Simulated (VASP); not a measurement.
# Mg7Ti8O24 (a cell with a defect) in VASP: further runs, part 3 of 3

VASP 6.6.1. The steps go on from the part before.

## Step 5: Single point, PBE

Input file INCAR:

```
SYSTEM = Mg7Ti8O24
  PREC = Accurate
  ENCUT = 520
  EDIFF = 1E-6
  ISMEAR = -1
  SIGMA = 0.05
  LREAL = Auto
  LASPH = .TRUE.
  NELM = 120
  ALGO = Normal
  ISIF = 2
  LWAVE = .FALSE.
  LCHARG = .FALSE.
  GGA = PE
  NBANDS = 152
  NELECT = 256.0
  GGA_COMPAT = .FALSE.
```

Input file KPOINTS:

```
Automatic mesh
0
G
  1 1 1
  0 0 0
```

Input file POSCAR:

```
Mg7Ti8O24
1.0
   -5.0567000000     -2.9194870000      4.6344670000
    5.0567000000     -2.9194870000      4.6344670000
    0.0000000000      5.8389740000      4.6344670000
Mg Ti O
7 8 24
Direct
    0.6560748311      0.6756923682      0.6508124587
    0.8600390194      0.8587535961      0.3715880044
    0.1582101881      0.1705502517      0.6406282731
    0.8518906192      0.3615510697      0.8557714482
    0.1718738794      0.6666629711      0.1598735384
    0.3636009727      0.8705323706      0.8503782089
    0.6431414720      0.1689191531      0.1533146813
    0.1507107020      0.1721871590      0.1693270269
    0.8728694284      0.8798107142      0.8645571793
    0.6479166252      0.6696699425      0.1599727719
    0.3472001439      0.3710299143      0.8663103000
    0.6341295897      0.1647325521      0.6383257808
    0.3745496430      0.8683697233      0.3529707329
    0.1496225919      0.6590061819      0.6446990846
    0.8610726262      0.3760725274      0.3702241512
    0.5952938018      0.4045765356      0.7532330940
    0.7605995561      0.5976078817      0.4135604916
    0.4069210511      0.7889488558      0.5867514819
    0.4163498502      0.6368296097      0.2380801391
    0.2112213131      0.4363483723      0.6291467094
    0.6329995938      0.2723691431      0.4088924283
    0.0903898436      0.9247086681      0.7657966808
    0.2738774989      0.1015714495      0.4102293184
    0.9011717556      0.2738258581      0.6057896915
    0.9146301360      0.1134752326      0.2509413912
    0.7364218975      0.9437112364      0.6249431565
    0.1253052059      0.7703306177      0.4083760509
    0.0714967479      0.4221602241      0.2516067228
    0.2644060254      0.6228413686      0.8783062285
    0.9208937018      0.7725360772      0.1051805035
    0.9101211911      0.6157592554      0.7663141036
    0.7213549787      0.4266964069      0.1166679446
    0.1108584697      0.2625581949      0.9308972943
    0.5967875316      0.9091058420      0.2713552291
    0.7582138781      0.1047442240      0.9175918510
    0.3994014170      0.2790462446      0.0931189500
    0.3915122362      0.1226807849      0.7500084502
    0.2730664155      0.9420007007      0.0966047545
    0.6172016312      0.7576291828      0.9312596166
```

Potentials or basis: VASP PAW PBE potentials, release 64 (Mg, Ti_sv, O).

Run with:

```
$ cat potpaw_PBE.64/Mg/POTCAR potpaw_PBE.64/Ti_sv/POTCAR potpaw_PBE.64/O/POTCAR > POTCAR
$ mpirun -np 1 vasp_gam > vasp.out
```

OUTCAR:

```text
SYSTEM = Mg7Ti8O24
   PREC = Accurate
   ENCUT = 520
   EDIFF = 1E-6
   ISMEAR = -1
   LREAL = Auto
   LASPH = .TRUE.
   NELM = 120
   ISIF = 2
   GGA = PE
   NELECT = 256.0

 ion  position               nearest neighbor table
   1  0.656  0.676  0.651-  17 1.99  18 2.05  26 2.12  31 2.14  16 2.17  39 2.22   2 2.81   6 2.90
                             9 2.94   4 3.03
   2  0.860  0.859  0.372-  27 2.07  25 2.09  17 2.13  30 2.14  34 2.15  26 2.15   1 2.81  10 2.84
                             5 3.03   7 3.14  14 3.28
   3  0.158  0.171  0.641-  23 1.95  37 1.97  24 2.04  20 2.04  22 2.07  33 2.31  11 2.86   6 3.01
                             4 3.01
   4  0.852  0.362  0.856-  24 2.02  31 2.03  35 2.09  16 2.11  33 2.11  32 2.18  12 2.93   7 2.95
                             3 3.01   1 3.03
   5  0.172  0.667  0.160-  19 1.95  30 2.03  27 2.06  28 2.07  29 2.20  38 2.25  13 2.77   6 2.99
                             2 3.03
   6  0.364  0.871  0.850-  37 1.99  38 2.00  29 2.03  18 2.10  39 2.12  22 2.18   1 2.90  14 2.93
                             5 2.99   3 3.01
   7  0.643  0.169  0.153-  35 1.97  36 2.00  32 2.04  34 2.11  21 2.11  25 2.20   4 2.95  15 2.98
                             2 3.14
   8  0.151  0.172  0.169-  33 1.89  25 1.89  38 1.97  28 2.04  23 2.09  36 2.10
   9  0.873  0.880  0.865-  22 1.77  35 1.88  30 1.95  26 2.13  31 2.14  39 2.18   1 2.94
  10  0.648  0.670  0.160-  39 1.80  19 1.81  32 1.90  34 2.02  17 2.14  30 2.23  13 2.79   2 2.84

  11  0.347  0.371  0.866-  36 1.83  29 1.94  16 2.00  33 2.00  37 2.10  20 2.11   3 2.86
  12  0.634  0.165  0.638-  26 1.77  21 1.83  37 1.97  16 2.03  24 2.20  35 2.34   4 2.93
  13  0.375  0.868  0.353-  34 1.76  18 1.82  23 1.90  19 1.98  27 2.05  38 2.13   5 2.77  10 2.79
[... 14 lines left out ...]
  26  0.736  0.944  0.625-  12 1.77   1 2.12   9 2.13   2 2.15
  27  0.125  0.770  0.408-  14 1.90  13 2.05   5 2.06   2 2.07
  28  0.071  0.422  0.252-  15 1.78   8 2.04   5 2.07
  29  0.264  0.623  0.878-  11 1.94  14 1.99   6 2.03   5 2.20
  30  0.921  0.773  0.105-   9 1.95   5 2.03   2 2.14  10 2.23
  31  0.910  0.616  0.766-  14 1.97   4 2.03   1 2.14   9 2.14
  32  0.721  0.427  0.117-  10 1.90   7 2.04   4 2.18  15 2.22
  33  0.111  0.263  0.931-   8 1.89  11 2.00   4 2.11   3 2.31
  34  0.597  0.909  0.271-  13 1.76  10 2.02   7 2.11   2 2.15
  35  0.758  0.105  0.918-   9 1.88   7 1.97   4 2.09  12 2.34
  36  0.399  0.279  0.093-  11 1.83   7 2.00   8 2.10
  37  0.392  0.123  0.750-  12 1.97   3 1.97   6 1.99  11 2.10
  38  0.273  0.942  0.097-   8 1.97   6 2.00  13 2.13   5 2.25
  39  0.617  0.758  0.931-  10 1.80   6 2.12   9 2.18   1 2.22

  LATTYP: Found a trigonal (rhomboedric) cell.
 ALAT       =     7.4546565050
 COS(alpha) =     0.0797430633

  Lattice vectors:

 A1 = (  -5.0567000000,  -2.9194870000,   4.6344670000)
 A2 = (   5.0567000000,  -2.9194870000,   4.6344670000)
 A3 = (   0.0000000000,   5.8389740000,   4.6344670000)

Analysis of symmetry for initial positions (statically):
=====================================================================
 Subroutine PRICEL returns:
 Original cell was already a primitive cell.

 Routine SETGRP: Setting up the symmetry group for a
 trigonal (rhombohedral) supercell.

 Subroutine GETGRP returns: Found  1 space group operations
 (whereof  1 operations were pure point group operations)
 out of a pool of 12 trial point group operations.

The static configuration has the point symmetry C_1 .

Analysis of symmetry for dynamics (positions and initial velocities):
=====================================================================
[... 143 lines left out ...]
   number of dos      NEDOS =    301   number of ions     NIONS =     39
   total plane-waves  NPLWV = 175616
   dimension x,y,z NGX =    56 NGY =   56 NGZ =   56
   dimension x,y,z NGXF=   112 NGYF=  112 NGZF=  112
   ions per type =               7   8  24
   NGX,Y,Z   is equivalent  to a cutoff of  12.49, 12.49, 12.49 a.u.
   NGXF,Y,Z  is equivalent  to a cutoff of  24.98, 24.98, 24.98 a.u.
 SYSTEM =  Mg7Ti8O24
   PREC   = accura    normal or accurate (medium, high low for compatibility)
   ISTART =      0    job   : 0-new  1-cont  2-samecut
   ICHARG =      2    charge: 1-file 2-atom 10-const
   ISPIN  =      1    spin polarized calculation?
   LNONCOLLINEAR =      F non collinear calculations
   LSORBIT =      F    spin-orbit coupling
   LASPH  =      T    aspherical Exc in radial PAW
   ENCUT  =  520.0 eV  38.22 Ry    6.18 a.u.  13.86 13.86 13.86*2*pi/ulx,y,z
   NELM   =    120;   NELMIN=  2; NELMDL= -5     # of ELM steps
   EDIFF  = 0.1E-05   stopping-criterion for ELM
   LREAL  =      T    real-space projection
   EDIFFG = 0.1E-04   stopping-criterion for IOM
   NSW    =      0    number of steps for IOM
   IBRION =     -1    ionic relax: 0-MD 1-quasi-New 2-CG
   NFREE  =      0    steps in history (QN), initial steepest desc. (CG)
   ISIF   =      2    stress and relaxation
   ISYM   =      2    0-nonsym 1-usesym 2-fastsym
   POTIM  = 0.5000    time-step for ionic-motion
   TEBEG  =    0.0;   TEEND  =   0.0 temperature during run
   PSTRESS=    0.0 pullay stress
   NELECT =     256.0000    total number of electrons
   NUPDOWN=      -1.0000    fix difference up-down
   EMIN   =  10.00;   EMAX   =-10.00  energy-range for DOS
   EFERMI =   0.00;   METHOD = LEGACY
   ISMEAR =    -1;   SIGMA  =   0.05  broadening in eV -4-tet -1-fermi 0-gaus
   EFERMI_NEDOS =   21; number of points for ismear=-14 and -15
   IALGO  =     38    algorithm
   IMIX   =      4    mixing-type and parameters
     AMIX     =   0.40;   BMIX     =  1.00
     AMIX_MAG =   1.60;   BMIX_MAG =  1.00
  volume/ion in A,a.u.               =      10.53        71.03
  Fermi-wavevector in a.u.,A,eV,Ry     =   1.398663  2.643091 26.616526  1.956259
  Thomas-Fermi vector in A             =   2.521799
   LORBIT       =      0    0 simple, 1 ext, 2 COOP (PROOUT), +10 PAW based schemes
   GGA     = PE    functional components
   LHFCALC =     F    Hartree Fock is set to
   AEXX    =    0.0000 exact exchange contribution
   IVDW    =     0    specifies the selected vdW correction
   LEPSILON=     F    determine dielectric tensor
   LRPA    =     F    only Hartree local field effects (RPA)
 non-spin polarized calculation
  energy-cutoff  :      520.00
  volume of cell :      410.51
 maximum number of plane-waves:      5508
 NGX is ok and might be reduce to    54
   NGX = 27   NGY = 27   NGZ = 27

 number of electron     256.0000002 magnetization

 Free energy of the ion-electron system (eV)
  ---------------------------------------------------
  ext. energy  EPLUGINS =         0.00000000
  ---------------------------------------------------
  free energy    TOTEN  =      -293.07564291 eV

  energy without entropy =     -293.07564291  energy(sigma->0) =     -293.07564291

 E-fermi :   4.7625     XC(G=0): -10.9823

 val. band max:        3.4925128649   @ k =   0.0000   0.0000   0.0000
 cond. band min:       6.7371624330   @ k =   0.0000   0.0000   0.0000
 fundamental gap:      3.2446495681
 Fermi energy:         4.7625062442

 k-point     1 :       0.0000    0.0000    0.0000
  band No.  band energies     occupation
      1     -52.6897      2.00000
      2     -52.6696      2.00000
      3     -52.6556      2.00000
      4     -52.5462      2.00000
      5     -52.5072      2.00000
      6     -52.3528      2.00000
[... 132 lines left out ...]
    139       7.4073      0.00000
    140       7.4323      0.00000
 [bands above 140 left out]

------------------------ aborting loop because EDIFF is reached ----------------------------------------

  FORCE on cell =-STRESS in cart. coord.  units (eV):
  Direction    XX          YY          ZZ          XY          YZ          ZX
  --------------------------------------------------------------------------------------
  -------------------------------------------------------------------------------------
  Total       36.1101792     33.7869580     36.2135088      5.3979526     -1.6839222      1.2614104
  in kB      140.9338926    131.8666264    141.3371759     21.0675907     -6.5721555      4.9231401
  external PRESSURE =     138.0458983 kB  Pullay stress =       0.0000000 kB

 VOLUME and BASIS-vectors are now :
 -----------------------------------------------------------------------------
  energy-cutoff  :      520.00
  volume of cell :      410.51
      direct lattice vectors                 reciprocal lattice vectors
    -5.056700000 -2.919487000  4.634467000    -0.098878715 -0.057087655  0.071924848
     5.056700000 -2.919487000  4.634467000     0.098878715 -0.057087655  0.071924848
     0.000000000  5.838974000  4.634467000     0.000000000  0.114175310  0.071924848

 POSITION                                       TOTAL-FORCE (eV/Angst)
 -----------------------------------------------------------------------------------
      0.09920     -0.08800      9.18820        -0.407147      1.421317     -0.368278
     -0.00650     -2.84830      9.68780         0.110123     -1.298228      0.534280
      0.06240      2.78080      4.49260         0.303330      0.049523     -0.440186
     -2.47950      1.45420      9.58970         0.226940      0.576139      0.785885
      2.50200     -1.51460      4.62710         0.246346      0.012760     -1.154495
      2.56340      1.36230      9.66060         0.244163      0.324581      0.571529
[... 31 lines left out ...]
      3.38260     -2.98330      6.07890         0.727256      0.913110      0.144294
      0.71010      1.42380     10.68750         0.850329     -1.344146     -0.751177
 -----------------------------------------------------------------------------------
    total drift:                               -0.011714     -0.009253      0.002254

  FREE ENERGIE OF THE ION-ELECTRON SYSTEM (eV)
  ---------------------------------------------------
  free  energy   TOTEN  =      -293.0756429063 eV

  energy  without entropy=     -293.0756429063  energy(sigma->0) =     -293.07564291
```

Wall time 3.1 min (1 thread of Intel Xeon Platinum 8259CL at 2.50GHz (Skylake/Cascade Lake), shared host); peak memory 0.4 GiB.

Results:

- Free energy: -293.0756 eV
- Largest force: 3.416 eV/Å

Forces on the atoms (eV/Å):
```
Mg  -0.407  1.421 -0.368
Mg   0.110 -1.298  0.534
Mg   0.303  0.050 -0.440
Mg   0.227  0.576  0.786
Mg   0.246  0.013 -1.154
Mg   0.244  0.325  0.572
Mg   0.364  0.517  0.469
Ti  -1.224  0.208  0.105
Ti   0.328  2.384  0.394
Ti  -2.284 -0.284 -1.609
Ti  -0.773  0.331  0.937
Ti   2.818 -0.571  1.316
Ti   3.208  0.907 -0.425
Ti   1.359  0.252  0.676
Ti  -0.611  0.592 -1.057
O    0.913  0.538 -0.335
O    1.853 -0.650  1.567
O   -1.043  1.457  0.405
O   -0.265  0.214  0.336
O   -1.884 -0.382 -0.950
O   -0.255  2.398 -1.121
O   -0.335 -0.805 -0.134
O    0.202 -0.811 -1.425
O   -0.403 -0.200 -0.480
O   -0.387 -0.105  0.736
O   -3.045 -0.171 -1.540
O    0.691  1.266 -0.742
O   -0.972 -0.833  0.437
O   -0.629  1.168  0.691
O    0.921 -0.421 -0.794
O    0.682 -1.632  0.519
O   -0.331 -1.149  1.030
O    0.634 -0.294 -0.368
O   -1.357 -1.937  1.990
O   -0.276 -0.430 -0.602
O    0.640 -0.838 -0.760
O   -0.841 -1.373  1.415
O    0.727  0.913  0.144
O    0.850 -1.344 -0.751
```

Caveat: the k points lie up to 0.85 Å⁻¹ apart; the cell carries a net charge on a neutralising background, which shifts energy and pressure; the cell is charged against a uniform background, so pressure and absolute levels hang on convention; the atoms stand as in a frame of molecular dynamics.
